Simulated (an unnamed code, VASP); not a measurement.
# CsH: VASP beside the unnamed code

```xyz
4
Lattice="4.4196 0.0000 0.0000 0.0000 6.2503 0.0000 0.0000 0.0000 18.2098" Properties=species:S:1:pos:R:3 pbc="T T T"
Cs    1.1049    0.0000    8.0513
Cs    3.3147    3.1252   10.1585
H     1.1049    3.1252    8.3650
H     3.3147    0.0000    9.8448
```

Alike in both runs: functional PBEsol; k mesh 7 × 5 × 1; occupations fermi-dirac, width 0.02 eV; no spin polarisation.

The unnamed code relaxed the structure, and its values are those at the end. VASP's run is a single point on that final structure, the one shown.

|  | VASP | unnamed code |
| --- | --- | --- |
| version | VASP 6.6.1 | unnamed code |
| potentials or method | VASP PAW PBE potentials, release 64 (Cs_sv, H) | PAW with the unnamed code's default frozen-core files, scalar-relativistic |
| plane-wave cutoff (eV) | 520 | 420 |
| valence electrons in the cell | 20 | 20 |

|  | VASP | unnamed code | unnamed code less VASP |
| --- | --- | --- | --- |
| gap on the k mesh at the Fermi level (eV) | 2.33 | 2.33 | +0.002 |
| rms of the force components (eV/Å) | 0.004 | 0.001 | -0.0031 |

VASP's potentials were made for PBE, not for PBEsol. The unnamed code's warnings: stress scf threshold loose.

Spin-orbit coupling is off throughout.

How long it took:

- unnamed code: 16 s of wall time on 2 threads of an Intel Xeon 6975P-C (Granite Rapids), started by `dft run input.yaml --threads 2 --pin off --max-ram 4096MiB --backend cpu --events-out ev --progress --plain --runs-dir out`.

Each run was timed once on a shared host, so it is rough. The unnamed code's time covers its whole relaxation, of 6 steps. The unnamed code was a development build. These times show the scale of the cost.
